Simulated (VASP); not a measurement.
# LiSn2 (P6mm) in VASP: further runs

LiSn2 is run at these levels: PBE; tasks: single point, relaxation of cell and atoms.

Program: VASP 6.6.1. These are calculated values, not measurements. Logs are shortened: lines on timing, memory, paths and dates and some standing lists are left out, and cuts for length are marked.

**1. The cell of the first run**

Symmetry: P6mm, No. 183, hexagonal system. Conventional cell: a = 5.142 Å, b = 5.142 Å, c = 5.197 Å, α = 90.00°, β = 90.00°, γ = 120.00°. Li (site symmetry 6mm) has 12 Sn at 3.71 to 4.20 Å within 4.9 Å. Sn (site symmetry 3m) has 3 Sn at 2.97 Å and 3 Li at 3.71 Å within 3.9 Å.

The cell was generated, and may not be a known phase.

**2. Single point, PBE**

Input file INCAR:

```
SYSTEM = LiSn2
PREC = Accurate
ENCUT = 520
EDIFF = 1E-7
ISMEAR = 0
SIGMA = 0.1
LREAL = .FALSE.
LASPH = .TRUE.
NELM = 100
ALGO = Fast
ISIF = 2
LWAVE = .FALSE.
LCHARG = .TRUE.
GGA = PE
LELF = .TRUE.
LVHAR = .TRUE.
NBANDS = 22
```

Input file KPOINTS:

```
Automatic mesh
0
G
  6 6 4
  0 0 0
```

Input file POSCAR:

```
LiSn2
1.0
    5.1420475100      0.0000000000      0.0000000000
   -2.5710237600      4.4531437700      0.0000000000
    0.0000000000      0.0000000000      5.1968368600
Li Sn
1 2
Direct
    0.0000000000      0.0000000000      0.5951478900
    0.3333333300      0.6666666700      0.1658751100
    0.6666666700      0.3333333300      0.1658751100
```

Potentials or basis: VASP PAW PBE potentials, release 64 (Li_sv, Sn_d).

The run is started by

```sh
> cat potpaw_PBE.64/Li_sv/POTCAR potpaw_PBE.64/Sn_d/POTCAR > POTCAR
> mpirun -np 1 vasp_std > vasp.out
```

OUTCAR:

```text
SYSTEM = LiSn2
   PREC = Accurate
   ENCUT = 520
   EDIFF = 1E-7
   ISMEAR = 0
   LREAL = .FALSE.
   LASPH = .TRUE.
   NELM = 100
   ISIF = 2
   GGA = PE

 ion  position               nearest neighbor table
   1  0.000  0.000  0.595-
   2  0.333  0.667  0.166-   3 2.97   3 2.97   3 2.97
   3  0.667  0.333  0.166-   2 2.97   2 2.97   2 2.97

  LATTYP: Found a hexagonal cell.
 ALAT       =     5.1420475100
 C/A-ratio  =     1.0106551621

  Lattice vectors:

 A1 = (   5.1420475100,   0.0000000000,   0.0000000000)
 A2 = (  -2.5710237600,   4.4531437700,   0.0000000000)
 A3 = (   0.0000000000,   0.0000000000,   5.1968368600)

Analysis of symmetry for initial positions (statically):
=====================================================================
 Subroutine PRICEL returns:
 Original cell was already a primitive cell.

 Routine SETGRP: Setting up the symmetry group for a
 hexagonal supercell.

 Subroutine GETGRP returns: Found 12 space group operations
 (whereof 12 operations were pure point group operations)
 out of a pool of 24 trial point group operations.

The static configuration has the point symmetry C_6v.

Analysis of symmetry for dynamics (positions and initial velocities):
=====================================================================
 Subroutine PRICEL returns:
 Original cell was already a primitive cell.

 Routine SETGRP: Setting up the symmetry group for a
 hexagonal supercell.

 Subroutine GETGRP returns: Found 12 space group operations
 (whereof 12 operations were pure point group operations)
 out of a pool of 24 trial point group operations.

The dynamic configuration has the point symmetry C_6v.

 Subroutine INISYM returns: Found 12 space group operations
 (whereof 12 operations are pure point group operations),
 and found     1 'primitive' translations

----------------------------------------------------------------------------------------

                                     Primitive cell

  volume of cell :     118.9986

  direct lattice vectors                    reciprocal lattice vectors
     5.142047510  0.000000000  0.000000000     0.194475060  0.112280229  0.000000000
    -2.571023760  4.453143770  0.000000000     0.000000000  0.224560457  0.000000000
     0.000000000  0.000000000  5.196836860     0.000000000  0.000000000  0.192424744

  length of vectors
     5.142047510  5.142047512  5.196836860     0.224560457  0.224560457  0.192424744

  position of ions in fractional coordinates (direct lattice)
     0.000000000  0.000000000  0.595147890
     0.333333330  0.666666670  0.165875110
     0.666666670  0.333333330  0.165875110

  ion indices of the primitive-cell ions
   primitive index   ion index
                 1           1
                 2           2
                 3           3

----------------------------------------------------------------------------------------

 KPOINTS: Automatic mesh

Automatic generation of k-mesh.
 Grid dimensions read from file:
 generate k-points for:    6    6    4

 Generating k-lattice:

  Cartesian coordinates                     Fractional coordinates (reciprocal lattice)
     0.032412510  0.018713371  0.000000000     0.166666667 -0.000000000  0.000000000
     0.000000000  0.037426743  0.000000000     0.000000000  0.166666667  0.000000000
     0.000000000  0.000000000  0.048106186     0.000000000  0.000000000  0.250000000

  Length of vectors
     0.037426743  0.037426743  0.048106186

  Shift w.r.t. Gamma in fractional coordinates (k-lattice)
     0.000000000  0.000000000  0.000000000

 Subroutine IBZKPT returns following result:
 ===========================================

 Found     21 irreducible k-points:

 Following reciprocal coordinates:
            Coordinates               Weight
  0.000000  0.000000  0.000000      1.000000
  0.166667  0.000000  0.000000      6.000000
  0.333333  0.000000  0.000000      6.000000
  0.500000 -0.000000  0.000000      3.000000
  0.166667  0.166667  0.000000      6.000000
  0.333333  0.166667  0.000000     12.000000
[... 13 lines left out ...]
  0.333333  0.166667  0.500000     12.000000
  0.333333  0.333333  0.500000      2.000000
   k-points           NKPTS =     21   k-points in BZ     NKDIM =     21   number of bands    NBANDS=     22
   number of dos      NEDOS =    301   number of ions     NIONS =      3
   total plane-waves  NPLWV =  64000
   dimension x,y,z NGX =    40 NGY =   40 NGZ =   40
   dimension x,y,z NGXF=    80 NGYF=   80 NGZF=   80
   ions per type =               1   2
   NGX,Y,Z   is equivalent  to a cutoff of  12.93, 12.93, 12.80 a.u.
   NGXF,Y,Z  is equivalent  to a cutoff of  25.86, 25.86, 25.59 a.u.
 SYSTEM =  LiSn2
   PREC   = accura    normal or accurate (medium, high low for compatibility)
   ISTART =      0    job   : 0-new  1-cont  2-samecut
   ICHARG =      2    charge: 1-file 2-atom 10-const
   ISPIN  =      1    spin polarized calculation?
   LNONCOLLINEAR =      F non collinear calculations
   LSORBIT =      F    spin-orbit coupling
   LASPH  =      T    aspherical Exc in radial PAW
   ENCUT  =  520.0 eV  38.22 Ry    6.18 a.u.   9.56  9.56  9.66*2*pi/ulx,y,z
   NELM   =    100;   NELMIN=  2; NELMDL= -5     # of ELM steps
   EDIFF  = 0.1E-06   stopping-criterion for ELM
   LREAL  =      F    real-space projection
   EDIFFG = 0.1E-05   stopping-criterion for IOM
   NSW    =      0    number of steps for IOM
   IBRION =     -1    ionic relax: 0-MD 1-quasi-New 2-CG
   NFREE  =      0    steps in history (QN), initial steepest desc. (CG)
   ISIF   =      2    stress and relaxation
   ISYM   =      2    0-nonsym 1-usesym 2-fastsym
   POTIM  = 0.5000    time-step for ionic-motion
   TEBEG  =    0.0;   TEEND  =   0.0 temperature during run
   PSTRESS=    0.0 pullay stress
   NELECT =      31.0000    total number of electrons
   NUPDOWN=      -1.0000    fix difference up-down
   EMIN   =  10.00;   EMAX   =-10.00  energy-range for DOS
   EFERMI =   0.00;   METHOD = LEGACY
   ISMEAR =     0;   SIGMA  =   0.10  broadening in eV -4-tet -1-fermi 0-gaus
   EFERMI_NEDOS =   21; number of points for ismear=-14 and -15
   IALGO  =     68    algorithm
   IMIX   =      4    mixing-type and parameters
     AMIX     =   0.40;   BMIX     =  1.00
     AMIX_MAG =   1.60;   BMIX_MAG =  1.00
  volume/ion in A,a.u.               =      39.67       267.68
  Fermi-wavevector in a.u.,A,eV,Ry     =   1.045558  1.975818 14.873772  1.093191
  Thomas-Fermi vector in A             =   2.180359
   LORBIT       =      0    0 simple, 1 ext, 2 COOP (PROOUT), +10 PAW based schemes
   GGA     = PE    functional components
   LHFCALC =     F    Hartree Fock is set to
   AEXX    =    0.0000 exact exchange contribution
   IVDW    =     0    specifies the selected vdW correction
   LEPSILON=     F    determine dielectric tensor
   LRPA    =     F    only Hartree local field effects (RPA)
 non-spin polarized calculation
 RMM-DIIS sequential band-by-band and
 Gauss-broadening in eV      SIGMA  =   0.10
  energy-cutoff  :      520.00
  volume of cell :      119.00
 maximum number of plane-waves:      3247
 NGX is ok and might be reduce to    40

 number of electron      31.0000002 magnetization

 Free energy of the ion-electron system (eV)
  ---------------------------------------------------
  ext. energy  EPLUGINS =         0.00000000
  ---------------------------------------------------
  free energy    TOTEN  =        -8.97653376 eV

  energy without entropy =       -8.97118247  energy(sigma->0) =       -8.97385811

 E-fermi :   2.5323     XC(G=0):  -7.4331

 val. band max:        2.3824034149   @ k =   0.3333   0.1667   0.5000
 cond. band min:       2.5641676401   @ k =   0.3333   0.1667   0.0000
 fundamental gap:      0.1817642252
 Fermi energy:         2.5322801894

 k-point     1 :       0.0000    0.0000    0.0000
  band No.  band energies     occupation
      1     -45.6830      2.00000
      2     -18.8772      2.00000
      3     -18.8304      2.00000
      4     -18.8304      2.00000
      5     -18.8162      2.00000
      6     -18.8162      2.00000
[... 14 lines left out ...]
     21       6.7423      0.00000
     22       9.2387      0.00000

 k-point     2 :       0.1667    0.0000    0.0000
  band No.  band energies     occupation
      1     -45.6830      2.00000
      2     -18.8801      2.00000
      3     -18.8550      2.00000
      4     -18.8490      2.00000
      5     -18.8185      2.00000
      6     -18.8113      2.00000
[... 14 lines left out ...]
     21       7.6717      0.00000
     22       8.4087      0.00000

 k-point     3 :       0.3333    0.0000    0.0000
  band No.  band energies     occupation
      1     -45.6830      2.00000
      2     -18.9003      2.00000
      3     -18.8898      2.00000
      4     -18.8588      2.00000
      5     -18.8228      2.00000
      6     -18.7994      2.00000
[... 14 lines left out ...]
     21       6.9400      0.00000
     22       7.6489      0.00000

 k-point     4 :       0.5000   -0.0000    0.0000
  band No.  band energies     occupation
      1     -45.6829      2.00000
      2     -18.9126      2.00000
      3     -18.9038      2.00000
      4     -18.8581      2.00000
      5     -18.8249      2.00000
      6     -18.7913      2.00000
[... 14 lines left out ...]
     21       7.4646      0.00000
     22       7.8813      0.00000

 k-point     5 :       0.1667    0.1667    0.0000
  band No.  band energies     occupation
      1     -45.6829      2.00000
      2     -18.9017      2.00000
      3     -18.8676      2.00000
      4     -18.8647      2.00000
      5     -18.8226      2.00000
      6     -18.8015      2.00000
[... 14 lines left out ...]
     21       7.3651      0.00000
     22       7.8655      0.00000

 k-point     6 :       0.3333    0.1667    0.0000
  band No.  band energies     occupation
      1     -45.6829      2.00000
      2     -18.9282      2.00000
      3     -18.8821      2.00000
      4     -18.8624      2.00000
      5     -18.8268      2.00000
      6     -18.7865      2.00000
[... 14 lines left out ...]
     21       6.7761      0.00000
     22       7.0910      0.00000

 k-point     7 :       0.3333    0.3333    0.0000
  band No.  band energies     occupation
      1     -45.6829      2.00000
      2     -18.9418      2.00000
      3     -18.8704      2.00000
      4     -18.8704      2.00000
      5     -18.8294      2.00000
      6     -18.7654      2.00000
[... 249 lines left out ...]
      6     -18.7997      2.00000
[... 14 lines left out ...]
     21       7.1275      0.00000
     22       8.5596      0.00000

 k-point    18 :       0.5000   -0.0000    0.5000
  band No.  band energies     occupation
      1     -45.6829      2.00000
      2     -18.9124      2.00000
      3     -18.9038      2.00000
      4     -18.8574      2.00000
      5     -18.8252      2.00000
      6     -18.7916      2.00000
[... 14 lines left out ...]
     21       8.0558      0.00000
     22       8.4191      0.00000

 k-point    19 :       0.1667    0.1667    0.5000
  band No.  band energies     occupation
      1     -45.6829      2.00000
      2     -18.9015      2.00000
      3     -18.8675      2.00000
      4     -18.8641      2.00000
      5     -18.8229      2.00000
      6     -18.8018      2.00000
[... 14 lines left out ...]
     21       7.3300      0.00000
     22       8.0145      0.00000

 k-point    20 :       0.3333    0.1667    0.5000
  band No.  band energies     occupation
      1     -45.6829      2.00000
      2     -18.9281      2.00000
      3     -18.8819      2.00000
      4     -18.8618      2.00000
      5     -18.8271      2.00000
      6     -18.7868      2.00000
[... 14 lines left out ...]
     21       8.0964      0.00000
     22       8.6823      0.00000

 k-point    21 :       0.3333    0.3333    0.5000
  band No.  band energies     occupation
      1     -45.6829      2.00000
      2     -18.9418      2.00000
      3     -18.8699      2.00000
      4     -18.8699      2.00000
      5     -18.8298      2.00000
      6     -18.7657      2.00000
[... 14 lines left out ...]
     21       8.3239      0.00000
     22       8.3239      0.00000

------------------------ aborting loop because EDIFF is reached ----------------------------------------

  FORCE on cell =-STRESS in cart. coord.  units (eV):
  Direction    XX          YY          ZZ          XY          YZ          ZX
  --------------------------------------------------------------------------------------
  -------------------------------------------------------------------------------------
  Total       -1.9881636     -1.9881636     -2.3231939      0.0000000     -0.0000000      0.0000000
  in kB      -26.7683017    -26.7683017    -31.2790928      0.0000000     -0.0000000      0.0000000
  external PRESSURE =     -28.2718987 kB  Pullay stress =       0.0000000 kB

 VOLUME and BASIS-vectors are now :
 -----------------------------------------------------------------------------
  energy-cutoff  :      520.00
  volume of cell :      119.00
      direct lattice vectors                 reciprocal lattice vectors
     5.142047510  0.000000000  0.000000000     0.194475060  0.112280229  0.000000000
    -2.571023760  4.453143770  0.000000000     0.000000000  0.224560457  0.000000000
     0.000000000  0.000000000  5.196836860     0.000000000  0.000000000  0.192424744

 POSITION                                       TOTAL-FORCE (eV/Angst)
 -----------------------------------------------------------------------------------
      0.00000      0.00000      3.09289        -0.000000     -0.000000     -0.063940
     -0.00000      2.96876      0.86203         0.000000      0.000000      0.031970
      2.57102      1.48438      0.86203        -0.000000      0.000000      0.031970
 -----------------------------------------------------------------------------------
    total drift:                                0.000000      0.000000      0.000556

  FREE ENERGIE OF THE ION-ELECTRON SYSTEM (eV)
  ---------------------------------------------------
  free  energy   TOTEN  =        -8.9765337631 eV

  energy  without entropy=       -8.9711824653  energy(sigma->0) =       -8.97385811
```

Wall time 92 s (1 thread of Intel Xeon 6975P-C (Granite Rapids), shared host); peak memory 0.26 GiB.

What came out:

* Free energy: -8.9765 eV
* Largest force: 0.064 eV/Å
* Band gap on the k mesh: zero (an odd number of electrons rules out a gap without spin polarisation)

Forces on the atoms (eV/Å):
```
Li   0.000  0.000 -0.064
Sn   0.000  0.000  0.032
Sn   0.000  0.000  0.032
```

Caveat: the cutoff is under 1.25 times the usual one of these potentials, so pressure, stress and relaxed cells hold a basis-set (Pulay) error; spin-orbit coupling is left out, which moves the levels of the heavy elements.

**3. Relaxation of cell and atoms, PBE**

Input file INCAR:

```
SYSTEM = LiSn2
  PREC = Accurate
  ENCUT = 600
  EDIFF = 1E-6
  ISMEAR = 0
  SIGMA = 0.1
  LREAL = .FALSE.
  LASPH = .TRUE.
  NELM = 80
  ALGO = Normal
  ISIF = 3
  LWAVE = .FALSE.
  LCHARG = .FALSE.
  GGA = PE
  IBRION = 2
  NSW = 90
  EDIFFG = -0.04
```

KPOINTS is that of step 2.

POSCAR is that of step 2.

Potentials or basis: VASP PAW PBE potentials, release 64 (Li_sv, Sn_d).

The run is started by

```sh
> cat potpaw_PBE.64/Li_sv/POTCAR potpaw_PBE.64/Sn_d/POTCAR > POTCAR
> mpirun -np 1 vasp_std > vasp.out
```

Run time: 4.5 min. Hardware: 1 thread of Intel Xeon 6975P-C (Granite Rapids), shared host; peak memory 0.3 GiB.

The run converged. Its results:

* Free energy: -9.8495 eV
* Relaxed volume: 26.00 Å³/atom
* Relaxed cell: a = 5.088 Å, b = 5.088 Å, c = 3.479 Å, α = 90.00°, β = 90.00°, γ = 120.00°
* Space group after relaxing (to 0.1 Å): P6mm (No. 183)
* Pressure after relaxing: 0.0 GPa
* Largest force after relaxing: 0.032 eV/Å
* Band gap on the k mesh: zero (an odd number of electrons rules out a gap without spin polarisation)

Forces on the atoms (eV/Å):
```
Li   0.000  0.000  0.032
Sn   0.000  0.000 -0.016
Sn   0.000  0.000 -0.016
```

Stress tensor (GPa, compression positive):
```
 0.11  0.00  0.00
 0.00  0.11  0.00
 0.00  0.00 -0.14
```

Final structure:
```xyz
3
Lattice="5.0882 0.0000 0.0000 -2.5441 4.4065 0.0000 0.0000 0.0000 3.4792" Properties=species:S:1:pos:R:3 pbc="T T T"
Li    0.0000    0.0000    2.1927
Sn    0.0000    2.9377    0.5161
Sn    2.5441    1.4688    0.5161
```

Levels at points of the mesh, in eV from the Fermi level:
```
           k point  band 13  band 14  band 15  band 16  band 17  band 18  band 19
(0.00, 0.00, 0.00)    -3.98    -2.03    -2.03     0.19     0.19     2.36     2.60
(0.50, 0.00, 0.00)    -7.51    -3.30    -1.77     3.76     4.28     4.69     4.95
(0.00, 0.00, 0.50)    -4.21    -1.95    -0.61    -0.61     0.87     2.56     2.56
(0.50, 0.00, 0.50)    -5.83    -3.08    -1.71    -1.67    -0.23     2.75     3.07
```

Caveat: the cutoff is under 1.25 times the usual one of these potentials, so pressure, stress and relaxed cells hold a basis-set (Pulay) error; the volume moved by over 15 % at a fixed basis, so the end points are rough; spin-orbit coupling is left out, which moves the levels of the heavy elements.

The gap in the log of VASP goes by the Fermi energy; the results here count the filled bands.